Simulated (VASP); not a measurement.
# Al8O in VASP: a series of runs

Al8O is run at these levels: PBEsol; tasks: single point, relaxation of the atoms.

Everything below comes from runs of VASP 6.6.1. Logs are shortened: lines on timing, memory, paths and dates and some standing lists are left out, and cuts for length are marked.

**1. The cell of the first run**

The cell holds a slab with vacuum, 9 atoms: a = 2.836 Å, b = 2.836 Å, c = 35.314 Å, α = 90.00°, β = 90.00°, γ = 120.00°.

**2. Single point, PBEsol**

INCAR reads:

```
SYSTEM = Al8O
PREC = Accurate
ENCUT = 520
EDIFF = 1E-6
ISMEAR = 0
SIGMA = 0.1
LREAL = .FALSE.
LASPH = .TRUE.
NELM = 60
ALGO = Normal
ISIF = 2
LWAVE = .FALSE.
LCHARG = .FALSE.
LDIPOL = .TRUE.
IDIPOL = 3
DIPOL = 0.5 0.5 0.500
GGA = PS
NBANDS = 25
```

KPOINTS reads:

```
Automatic mesh
0
G
  12 12 1
  0 0 0
```

POSCAR reads:

```
Al8O
1.0
    2.8362844922      0.0000000000      0.0000000000
   -1.4181422461      2.4562944226      0.0000000000
    0.0000000000      0.0000000000     35.3137615421
Al O
8 1
Direct
    0.3333333334      0.6666666667      0.2406993656
    0.0000000000      0.0000000000      0.3066945262
    0.6666666666      0.3333333333      0.3726896867
    0.0000000000      0.0000000000      0.4386848473
    0.3341078697      0.6682157394      0.5046391427
    0.0013208232      0.0026416465      0.5704261118
    0.6672643021      0.3345286043      0.6359790823
    0.0013375275      0.0026750551      0.7035767502
    0.3345754955      0.6691509911      0.7241829750
```

Potentials or basis: VASP PAW PBE potentials, release 64 (Al, O).

The run is started by

```console
$ cat potpaw_PBE.64/Al/POTCAR potpaw_PBE.64/O/POTCAR > POTCAR
$ mpirun -np 1 vasp_std > vasp.out
```

OUTCAR:

```text
SYSTEM = Al8O
   PREC = Accurate
   ENCUT = 520
   EDIFF = 1E-6
   ISMEAR = 0
   LREAL = .FALSE.
   LASPH = .TRUE.
   NELM = 60
   ISIF = 2
   GGA = PS

 ion  position               nearest neighbor table
   1  0.333  0.667  0.241-   2 2.85   2 2.85   2 2.85
   2  0.000  0.000  0.307-   3 2.85   3 2.85   3 2.85   1 2.85   1 2.85   1 2.85
   3  0.667  0.333  0.373-   2 2.85   2 2.85   2 2.85   4 2.85   4 2.85   4 2.85
   4  0.000  0.000  0.439-   5 2.85   5 2.85   3 2.85   3 2.85   3 2.85   5 2.85
   5  0.334  0.668  0.505-   6 2.84   6 2.84   6 2.84   4 2.85   4 2.85   4 2.85
   6  0.001  0.003  0.570-   7 2.83   7 2.83   7 2.84   5 2.84   5 2.84   5 2.84
   7  0.667  0.335  0.636-   6 2.83   6 2.83   6 2.84   8 2.89   8 2.89   8 2.90
   8  0.001  0.003  0.704-   9 1.79   9 1.79   9 1.79   7 2.89   7 2.89   7 2.90
   9  0.335  0.669  0.724-   8 1.79   8 1.79   8 1.79

  LATTYP: Found a hexagonal cell.
 ALAT       =     2.8362844922
 C/A-ratio  =    12.4507120633

  Lattice vectors:

 A1 = (   2.8362844922,   0.0000000000,   0.0000000000)
 A2 = (  -1.4181422461,   2.4562944226,   0.0000000000)
 A3 = (   0.0000000000,   0.0000000000,  35.3137615421)

Analysis of symmetry for initial positions (statically):
=====================================================================
 Subroutine PRICEL returns:
 Original cell was already a primitive cell.

 Routine SETGRP: Setting up the symmetry group for a
 hexagonal supercell.

 Subroutine GETGRP returns: Found  2 space group operations
 (whereof  2 operations were pure point group operations)
 out of a pool of 24 trial point group operations.

The static configuration has the point symmetry C_1h.

Analysis of symmetry for dynamics (positions and initial velocities):
=====================================================================
 Subroutine PRICEL returns:
 Original cell was already a primitive cell.

 Routine SETGRP: Setting up the symmetry group for a
 hexagonal supercell.

 Subroutine GETGRP returns: Found  2 space group operations
 (whereof  2 operations were pure point group operations)
 out of a pool of 24 trial point group operations.

The dynamic configuration has the point symmetry C_1h.

 Subroutine INISYM returns: Found  2 space group operations
 (whereof  2 operations are pure point group operations),
 and found     1 'primitive' translations

----------------------------------------------------------------------------------------
[... 122 lines left out ...]
   ISMEAR =     0;   SIGMA  =   0.10  broadening in eV -4-tet -1-fermi 0-gaus
   EFERMI_NEDOS =   21; number of points for ismear=-14 and -15
   IALGO  =     38    algorithm
   IMIX   =      4    mixing-type and parameters
     AMIX     =   0.40;   BMIX     =  1.00
     AMIX_MAG =   1.60;   BMIX_MAG =  1.00
  volume/ion in A,a.u.               =      27.34       184.47
  Fermi-wavevector in a.u.,A,eV,Ry     =   0.811815  1.534108  8.966837  0.659044
  Thomas-Fermi vector in A             =   1.921244
   LORBIT       =      0    0 simple, 1 ext, 2 COOP (PROOUT), +10 PAW based schemes
   GGA     = PS    functional components
   LHFCALC =     F    Hartree Fock is set to
   AEXX    =    0.0000 exact exchange contribution
   IVDW    =     0    specifies the selected vdW correction
   LEPSILON=     F    determine dielectric tensor
   LRPA    =     F    only Hartree local field effects (RPA)
 non-spin polarized calculation
 Gauss-broadening in eV      SIGMA  =   0.10
  energy-cutoff  :      520.00
  volume of cell :      246.02
 maximum number of plane-waves:      6671
 NGX is ok and might be reduce to    24

 dipolmoment           0.000000      0.000000     -0.027177 electrons x Angstroem

 number of electron      30.0000001 magnetization

 dipolmoment           0.000000      0.000000      0.035906 electrons x Angstroem

 Free energy of the ion-electron system (eV)
  ---------------------------------------------------
  ext. energy  EPLUGINS =         0.00000000
  ---------------------------------------------------
  free energy    TOTEN  =       -41.84078863 eV

  energy without entropy =      -41.82481477  energy(sigma->0) =      -41.83280170

 E-fermi :   2.3110     XC(G=0):  -6.1288

 val. band max:        2.2742838753   @ k =   0.3333   0.3333   0.0000
 cond. band min:       2.3810509264   @ k =   0.5000   0.2500   0.0000
 fundamental gap:      0.1067670510
 Fermi energy:         2.3110318777

 k-point     1 :       0.0000    0.0000    0.0000
  band No.  band energies     occupation
      1     -18.9193      2.00000
      2      -8.7839      2.00000
      3      -8.4571      2.00000
      4      -7.9213      2.00000
      5      -7.1935      2.00000
      6      -6.3090      2.00000
[... 661 lines left out ...]
     24       6.8979      0.00000
     25       6.9732      0.00000

 [... further k-points ...]

------------------------ aborting loop because EDIFF is reached ----------------------------------------

 vacuum level on the upper side and lower side of the slab       (xc-potential included)         0.436        -0.470

  FORCE on cell =-STRESS in cart. coord.  units (eV):
  Direction    XX          YY          ZZ          XY          YZ          ZX
  --------------------------------------------------------------------------------------
  -------------------------------------------------------------------------------------
  Total        1.4442075      1.4607807      0.0704263      0.0000000     -0.0010324      0.0000000
  in kB        9.4051556      9.5130860      0.4586390      0.0000000     -0.0067236      0.0000000
  external PRESSURE =       6.4589602 kB  Pullay stress =       0.0000000 kB

 VOLUME and BASIS-vectors are now :
 -----------------------------------------------------------------------------
  energy-cutoff  :      520.00
  volume of cell :      246.02
      direct lattice vectors                 reciprocal lattice vectors
     2.836284492  0.000000000  0.000000000     0.352573941  0.203558659  0.000000000
    -1.418142246  2.456294423  0.000000000     0.000000000  0.407117319  0.000000000
     0.000000000  0.000000000 35.313761542     0.000000000  0.000000000  0.028317572

 POSITION                                       TOTAL-FORCE (eV/Angst)
 -----------------------------------------------------------------------------------
      0.00000      1.63753      8.50000         0.000000     -0.000028     -0.040793
      0.00000      0.00000     10.83054         0.000000      0.000079      0.031277
      1.41814      0.81876     13.16107         0.000000      0.000189      0.029456
      0.00000      0.00000     15.49161        -0.000000      0.001380     -0.026257
      0.00000      1.64133     17.82071         0.000000     -0.000748      0.006237
     -0.00000      0.00649     20.14389        -0.000000     -0.002864     -0.008137
      1.41814      0.82170     22.45881        -0.000000      0.003813      0.004596
     -0.00000      0.00657     24.84594         0.000000     -0.008379      0.023866
     -0.00000      1.64363     25.57362         0.000000      0.006558     -0.020246
 -----------------------------------------------------------------------------------
    total drift:                                0.000000     -0.000038     -0.000144

  FREE ENERGIE OF THE ION-ELECTRON SYSTEM (eV)
  ---------------------------------------------------
  free  energy   TOTEN  =       -41.8407886253 eV

  energy  without entropy=      -41.8248147686  energy(sigma->0) =      -41.83280170

 vacuum level on the upper side and lower side of the slab         7.405         6.480
```

stdout:

```text
POSCAR found type information on POSCAR AlO
 POSCAR found :  2 types and       9 ions
 scaLAPACK will be used
 -----------------------------------------------------------------------------
|                                                                             |
|                                                                             |
|     You enforced a specific xc type in the INCAR file but a different       |
|     I HOPE YOU KNOW WHAT YOU ARE DOING!                                     |
|                                                                             |
 -----------------------------------------------------------------------------

 LDA part: xc-table for (Slater+PW92), standard interpolation
 POSCAR, INCAR and KPOINTS ok, starting setup
 FFT: planning ... GRIDC
 FFT: planning ... GRID_SOFT
 FFT: planning ... GRID
 WAVECAR not read
 entering main loop
```

It took 7.2 min on 1 thread of Intel Xeon 6975P-C (Granite Rapids), shared host; peak memory 0.5 GiB.

What came out:

- Free energy: -41.8408 eV
- Largest force: 0.041 eV/Å
- Band gap on the k mesh: zero (bands 15 and 16 overlap by 3.45 eV)

Forces on the atoms (eV/Å):
```
Al   0.000  0.000 -0.041
Al   0.000  0.000  0.031
Al   0.000  0.000  0.029
Al   0.000  0.001 -0.026
Al   0.000 -0.001  0.006
Al   0.000 -0.003 -0.008
Al   0.000  0.004  0.005
Al   0.000 -0.008  0.024
O    0.000  0.007 -0.020
```

Levels at points of the mesh, in eV from the Fermi level:
```csv
k point,band 12,band 13,band 14,band 15,band 16,band 17,band 18,band 19
"(0.00, 0.00, 0.00)",-4.01,-2.41,-0.73,1.02,2.66,3.84,4.52,4.87
"(0.50, 0.00, 0.00)",-3.07,-2.53,-2.36,-1.66,-1.01,-0.14,0.14,1.28
"(0.00, 0.50, 0.00)",-3.07,-2.53,-2.36,-1.66,-1.02,-0.15,0.14,1.28
```

Caveat: the PAW data sets were made with another functional, which shifts forces and pressure a little.

(Part 1 of 2 ends here.)

The gap in the log of VASP goes by the Fermi energy; the results here count the filled bands.